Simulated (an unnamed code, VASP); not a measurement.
# One calculation of Ga, two programs

Contents of INCAR:

```
ALGO = Fast
EDIFF = 1E-6
EDIFFG = -0.01
ENCUT = 600
GGA = RE
IBRION = 2
ISIF = 3
ISMEAR = -1
LASPH = True
LCHARG = False
LREAL = False
LWAVE = False
NELM = 100
NSW = 60
PREC = Accurate
SIGMA = 0.05
```

The input KPOINTS:

```
k-points
0
Gamma
  10 10 8
```

Contents of POSCAR:

```
Ga
1.0
    1.3830000000     -4.0265000000      0.0000000000
    1.3830000000      4.0265000000      0.0000000000
   -0.1174474948      0.0000000000      3.3299294416
Ga
2
Direct
    0.1310000000      0.8690000000      0.7500000000
    0.8690000000      0.1310000000      0.2500000000
```

The input input.yaml:

```yaml
crystal:
  lattice:
    - [1.383, -4.0265, 0.0]
    - [1.383, 4.0265, 0.0]
    - [-0.1174474948, 0.0, 3.3299294416]
  atoms:
    - { symbol: Ga, position: [0.131, 0.869, 0.75] }
    - { symbol: Ga, position: [0.869, 0.131, 0.25] }
hamiltonian:
  xc: revpbe
  pseudopotentials: { kind: paw }
kpoints:
  mp_grid: { grid: [10, 10, 8] }
scf:
  occupations: { method: fermi_dirac, width: 0.05 }
output:
  forces: true
  stress: true
  eigenvalues: true
relax:
  f_tol: 0.01
  max_steps: 40
  cell: { stress_tol: 0.05 }
```

Alike in both runs: task relaxation of cell and atoms; functional revPBE; k mesh 10 × 10 × 8; occupations fermi-dirac, width 0.05 eV; no spin polarisation.

|  | VASP | unnamed code |
| --- | --- | --- |
| version | VASP 6.6.1 | unnamed code |
| potentials or method | VASP PAW PBE potentials, release 64 (Ga_d) | unnamed-code PAW |
| plane-wave cutoff (eV) | 600 | 420 |
| valence electrons in the cell | 26 | 26 |

```tsv
	VASP	unnamed code	unnamed code less VASP
gap on the k mesh at the Fermi level, each at its own relaxed structure (eV)	none	none	-
relaxed volume (Å³/atom)	19.73	19.68	-0.046
relaxed length of the cell vector where the two differ most in proportion (Å)	3.251	3.249	-0.0023
```

VASP's potentials were made for PBE, not for revPBE. A gap of «none» marks a metal or a gap that the smearing closes.

Noted on the unnamed code's run: the plane-wave basis is chosen anew once the cell has moved, so the energies of steps on either side of that aren't comparable.

Time and hardware:

|  | VASP | unnamed code |
| --- | --- | --- |
| wall time | not given | 43 s |
| run on | 1 core | 2 threads |
| processor | Intel Xeon 8259CL | Arm Neoverse V2 |
| launch command | `mpirun -np 1 vasp_std > vasp.out` | `dft run input.yaml --threads 2 --pin off --max-ram 5632MiB --backend cpu --events-out ev --progress --plain --runs-dir out` |

Each run was timed once on a shared host, so it is rough. The unnamed code's time covers its whole relaxation, of 9 steps. The unnamed code was a development build. These times show the scale of the cost.
